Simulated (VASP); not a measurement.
# ZnSe in VASP: notebook

The runs below take ZnSe through single point, with PBE+D3(BJ).

All numbers are computed with VASP 6.6.1; they aren't measurements. Logs are shortened: lines on timing, memory, paths and dates and some standing lists are left out, and cuts for length are marked.

**1. The cell of the first run**

The cell holds a slab with vacuum, 2 atoms: a = 4.203 Å, b = 4.203 Å, c = 28.000 Å, α = 90.00°, β = 90.00°, γ = 120.00°.

**2. Single point, PBE+D3(BJ)**

INCAR reads:

```
SYSTEM = ZnSe
  ALGO = Normal
  DIPOL = 0.5 0.5 0.500
  EDIFF = 1E-6
  ENCUT = 400
  GGA = PE
  GGA_COMPAT = .FALSE.
  IDIPOL = 3
  ISIF = 2
  ISMEAR = 0
  IVDW = 12
  LASPH = .TRUE.
  LCHARG = .FALSE.
  LDIPOL = .TRUE.
  LREAL = .FALSE.
  LWAVE = .FALSE.
  NBANDS = 16
  NELM = 120
  NELMDL = -8
  PREC = Accurate
  SIGMA = 0.02
```

KPOINTS reads:

```
k-points
0
G
  9 9 1
  0 0 0
```

POSCAR reads:

```
ZnSe
1.0
    4.2030000000      0.0000000000      0.0000000000
   -2.1015000000      3.6399047721      0.0000000000
    0.0000000000      0.0000000000     28.0000000000
Zn Se
1 1
Direct
    0.3333333333      0.6666666667      0.5076607143
    0.6666666667      0.3333333333      0.4923392857
```

Potentials or basis: VASP PAW PBE potentials, release 64 (Zn, Se).

Run with:

```bash
> cat potpaw_PBE.64/Zn/POTCAR potpaw_PBE.64/Se/POTCAR > POTCAR
> mpirun -np 1 vasp_std > vasp.out
```

OUTCAR:

```text
SYSTEM = ZnSe
   EDIFF = 1E-6
   ENCUT = 400
   GGA = PE
   ISIF = 2
   ISMEAR = 0
   IVDW = 12
   LASPH = .TRUE.
   LREAL = .FALSE.
   NELM = 120
   NELMDL = -8
   PREC = Accurate
 IVDW          = 12

 ion  position               nearest neighbor table
   1  0.333  0.667  0.508-   2 2.46   2 2.46   2 2.46
   2  0.667  0.333  0.492-   1 2.46   1 2.46   1 2.46

  LATTYP: Found a hexagonal cell.
 ALAT       =     4.2030000000
 C/A-ratio  =     6.6619081608

  Lattice vectors:

 A1 = (   4.2030000000,   0.0000000000,   0.0000000000)
 A2 = (  -2.1015000000,   3.6399047721,   0.0000000000)
 A3 = (   0.0000000000,   0.0000000000,  28.0000000000)

Analysis of symmetry for initial positions (statically):
=====================================================================
 Subroutine PRICEL returns:
 Original cell was already a primitive cell.

 Routine SETGRP: Setting up the symmetry group for a
 hexagonal supercell.

 Subroutine GETGRP returns: Found  6 space group operations
 (whereof  6 operations were pure point group operations)
 out of a pool of 24 trial point group operations.

The static configuration has the point symmetry C_3v.

Analysis of symmetry for dynamics (positions and initial velocities):
=====================================================================
 Subroutine PRICEL returns:
 Original cell was already a primitive cell.

 Routine SETGRP: Setting up the symmetry group for a
 hexagonal supercell.

 Subroutine GETGRP returns: Found  6 space group operations
 (whereof  6 operations were pure point group operations)
 out of a pool of 24 trial point group operations.

The dynamic configuration has the point symmetry C_3v.

 Subroutine INISYM returns: Found  6 space group operations
 (whereof  6 operations are pure point group operations),
 and found     1 'primitive' translations

----------------------------------------------------------------------------------------

                                     Primitive cell

  volume of cell :     428.3586

  direct lattice vectors                    reciprocal lattice vectors
     4.203000000  0.000000000  0.000000000     0.237925291  0.137366231  0.000000000
    -2.101500000  3.639904772  0.000000000     0.000000000  0.274732462  0.000000000
     0.000000000  0.000000000 28.000000000     0.000000000  0.000000000  0.035714286

  length of vectors
[... 74 lines left out ...]
   NFREE  =      0    steps in history (QN), initial steepest desc. (CG)
   ISIF   =      2    stress and relaxation
   ISYM   =      2    0-nonsym 1-usesym 2-fastsym
   POTIM  = 0.5000    time-step for ionic-motion
   TEBEG  =    0.0;   TEEND  =   0.0 temperature during run
   PSTRESS=    0.0 pullay stress
   NELECT =      18.0000    total number of electrons
   NUPDOWN=      -1.0000    fix difference up-down
   EMIN   =  10.00;   EMAX   =-10.00  energy-range for DOS
   EFERMI =   0.00;   METHOD = LEGACY
   ISMEAR =     0;   SIGMA  =   0.02  broadening in eV -4-tet -1-fermi 0-gaus
   EFERMI_NEDOS =   21; number of points for ismear=-14 and -15
   IALGO  =     38    algorithm
   IMIX   =      4    mixing-type and parameters
     AMIX     =   0.40;   BMIX     =  1.00
     AMIX_MAG =   1.60;   BMIX_MAG =  1.00
  volume/ion in A,a.u.               =     214.18      1445.35
  Fermi-wavevector in a.u.,A,eV,Ry     =   0.569154  1.075545  4.407422  0.323936
  Thomas-Fermi vector in A             =   1.608677
   LORBIT       =      0    0 simple, 1 ext, 2 COOP (PROOUT), +10 PAW based schemes
   GGA     = PE    functional components
   LHFCALC =     F    Hartree Fock is set to
   AEXX    =    0.0000 exact exchange contribution
   IVDW    =    12    specifies the selected vdW correction
   LEPSILON=     F    determine dielectric tensor
   LRPA    =     F    only Hartree local field effects (RPA)
 non-spin polarized calculation
 Gauss-broadening in eV      SIGMA  =   0.02
  energy-cutoff  :      400.00
  volume of cell :      428.36
 maximum number of plane-waves:      7827
 NGX is ok and might be reduce to    28
   NGX = 13   NGY = 13   NGZ = 91

 dipolmoment           0.000000      0.000000      0.000003 electrons x Angstroem

 number of electron      18.0000024 magnetization

 dipolmoment           0.000000      0.000000     -0.072920 electrons x Angstroem

 Free energy of the ion-electron system (eV)
  ---------------------------------------------------
  ext. energy  EPLUGINS =         0.00000000
  ---------------------------------------------------
  free energy    TOTEN  =        -5.46767608 eV

  energy without entropy =       -5.46767608  energy(sigma->0) =       -5.46767608

 E-fermi :  -5.0659     XC(G=0):  -1.4648

 val. band max:       -5.1904660480   @ k =   0.0000   0.0000   0.0000
 cond. band min:      -3.6032959476   @ k =   0.0000   0.0000   0.0000
 fundamental gap:      1.5871701003
 Fermi energy:        -5.0658926407

 k-point     1 :       0.0000    0.0000    0.0000
  band No.  band energies     occupation
      1     -16.9468      2.00000
      2     -11.2077      2.00000
      3     -11.2077      2.00000
      4     -10.9291      2.00000
      5     -10.9291      2.00000
      6     -10.9121      2.00000
[... 205 lines left out ...]
      3     -11.0355      2.00000
      4     -10.9827      2.00000
      5     -10.9315      2.00000
      6     -10.6847      2.00000
[... 8 lines left out ...]
     15       3.7373      0.00000
     16       3.7591      0.00000

------------------------ aborting loop because EDIFF is reached ----------------------------------------

 vacuum level on the upper side and lower side of the slab       (xc-potential included)        -0.429         0.417

 Edisp (eV)   -0.24947

 E8    (eV) :    -0.1113

  FORCE on cell =-STRESS in cart. coord.  units (eV):
  Direction    XX          YY          ZZ          XY          YZ          ZX
  --------------------------------------------------------------------------------------
  -------------------------------------------------------------------------------------
  Total      -2.29316    -2.29316    -0.19876     0.00000     0.00000     0.00000
  in kB      -8.57704    -8.57704    -0.74341     0.00000     0.00000     0.00000
  external pressure =       -5.97 kB  Pullay stress =        0.00 kB

 VOLUME and BASIS-vectors are now :
 -----------------------------------------------------------------------------
  energy-cutoff  :      400.00
  volume of cell :      428.36
      direct lattice vectors                 reciprocal lattice vectors
     4.203000000  0.000000000  0.000000000     0.237925291  0.137366231  0.000000000
    -2.101500000  3.639904772  0.000000000     0.000000000  0.274732462  0.000000000
     0.000000000  0.000000000 28.000000000     0.000000000  0.000000000  0.035714286

 POSITION                                       TOTAL-FORCE (eV/Angst)
 -----------------------------------------------------------------------------------
     -0.00000      2.42660     14.21450        -0.000000      0.000000     -0.301110
      2.10150      1.21330     13.78550         0.000000     -0.000000      0.301110
 -----------------------------------------------------------------------------------
    total drift:                                0.000009     -0.000005      0.000760

  FREE ENERGIE OF THE ION-ELECTRON SYSTEM (eV)
  ---------------------------------------------------
  free  energy   TOTEN  =        -5.7171460993 eV

  energy  without entropy=       -5.7171460993  energy(sigma->0) =       -5.71714610

 vacuum level on the upper side and lower side of the slab         0.304         1.167
```

stdout:

```text
POSCAR found type information on POSCAR ZnSe
 POSCAR found :  2 types and       2 ions
 scaLAPACK will be used
 LDA part: xc-table for (Slater+PW92), standard interpolation
 POSCAR, INCAR and KPOINTS ok, starting setup
 FFT: planning ... GRIDC
 FFT: planning ... GRID_SOFT
 FFT: planning ... GRID
 WAVECAR not read
 entering main loop
```

It took 3 min on 1 thread of Intel Xeon 8259CL, shared host; peak memory 0.4 GiB.

Results:

```yaml
Free_energy: -5.7171 eV
Largest_force: 0.301 eV/Å
Band_gap_on_the_k_mesh: 1.59 eV
Dispersion_energy_per_atom: -0.125 eV
```

Forces on the atoms (eV/Å):
```
Zn   0.000  0.000 -0.301
Se   0.000  0.000  0.301
```

Levels at points of the mesh, in eV from the valence-band top:
```csv
k point,band 7,band 8,band 9,band 10,band 11,band 12
"(0.00, 0.00, 0.00)",-1.33,0.00,0.00,1.59,4.72,5.67
```

**3. Single point, PBE+D3(BJ)**

INCAR reads:

```
SYSTEM = ZnSe
ALGO     = Normal         ! electronic algorithm
DIPOL    = 0.5 0.5 0.500
EDIFF    = 1E-6           ! SCF threshold, eV
ENCUT    = 400            ! plane-wave cutoff, eV
GGA      = PE             ! functional
GGA_COMPAT= .FALSE.      
IDIPOL   = 3            
ISIF     = 2              ! what is computed and relaxed
ISMEAR   = 0              ! smearing method
IVDW     = 12             ! dispersion correction
LASPH    = .TRUE.         ! aspherical terms in the spheres
LCHARG   = .FALSE.        ! write CHGCAR
LDIPOL   = .TRUE.       
LREAL    = .FALSE.        ! projectors in reciprocal space
LWAVE    = .FALSE.        ! write WAVECAR
NBANDS   = 16             ! bands
NELM     = 120            ! most SCF steps
NELMDL   = -8           
PREC     = Accurate       ! precision mode
SIGMA    = 0.02           ! smearing width, eV
```

KPOINTS is that of step 2.

POSCAR reads:

```
ZnSe
1.0
    4.2030000000      0.0000000000      0.0000000000
   -2.1015000000      3.6399047721      0.0000000000
    0.0000000000      0.0000000000     28.0000000000
Zn Se
1 1
Direct
    0.3333333333      0.6666666667      0.5127500000
    0.6666666667      0.3333333333      0.4872500000
```

Potentials or basis: VASP PAW PBE potentials, release 64 (Zn, Se).

Run with:

```bash
> cat potpaw_PBE.64/Zn/POTCAR potpaw_PBE.64/Se/POTCAR > POTCAR
> mpirun -np 1 vasp_std > vasp.out
```

It took 2.8 min on 1 thread of Intel Xeon 8259CL, shared host; peak memory 0.4 GiB.

Results (log left out):

```
Free energy                : -5.5475 eV
Largest force              : 0.944 eV/Å
Band gap on the k mesh     : 1.64 eV
Dispersion energy per atom : -0.124 eV
```

Forces on the atoms (eV/Å):
```
Zn   0.000  0.000 -0.944
Se   0.000  0.000  0.944
```

Levels at points of the mesh, in eV from the valence-band top:
| k point | band 6 | band 7 | band 8 | band 9 | band 10 | band 11 | band 12 | band 13 |
| --- | --- | --- | --- | --- | --- | --- | --- | --- |
| (0.00, 0.00, 0.00) | -5.81 | -1.80 | 0.00 | 0.00 | 1.64 | 3.98 | 5.05 | 5.62 |

(Continued in part 2 of 2.)
